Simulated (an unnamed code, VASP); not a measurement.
**Ge4Rh2Pb in VASP and in the unnamed code**

```xyz
7
Lattice="0.0000 4.1677 0.0000 4.1677 0.0000 0.0000 2.0839 2.0839 -6.4514" Properties=species:S:1:pos:R:3 pbc="T T T"
Ge    2.0839    0.0000    0.0000
Ge    0.0000    2.0839    0.0000
Ge    2.0839    2.0839   -4.4515
Ge    4.1677    4.1677   -1.9999
Rh    2.0839    2.0839   -1.8709
Rh    4.1677    4.1677   -4.5805
Pb    0.0000    0.0000    0.0000
```

Alike in both runs: task single point; functional PBE; k mesh 9 × 9 × 9; occupations fermi-dirac, width 0.0183 eV; no spin polarisation.

|  | VASP | unnamed code |
| --- | --- | --- |
| version | VASP 6.6.1 | unnamed code |
| potentials or method | VASP PAW PBE potentials, release 64 (Ge_d, Rh_pv, Pb_d), cutoff 520 eV | PAW plane waves |
| valence electrons in the cell | 100 | 104 |

```tsv
	VASP	unnamed code	unnamed code less VASP
rms of the force components (eV/Å)	6.576	6.406	-0.1705
```

VASP's potentials hold 100 valence electrons a cell and the unnamed code's 104, so a difference there can come from the potentials and not from the codes. The unnamed code's warnings: structure snapped to symmetry.

Spin-orbit coupling is off throughout.
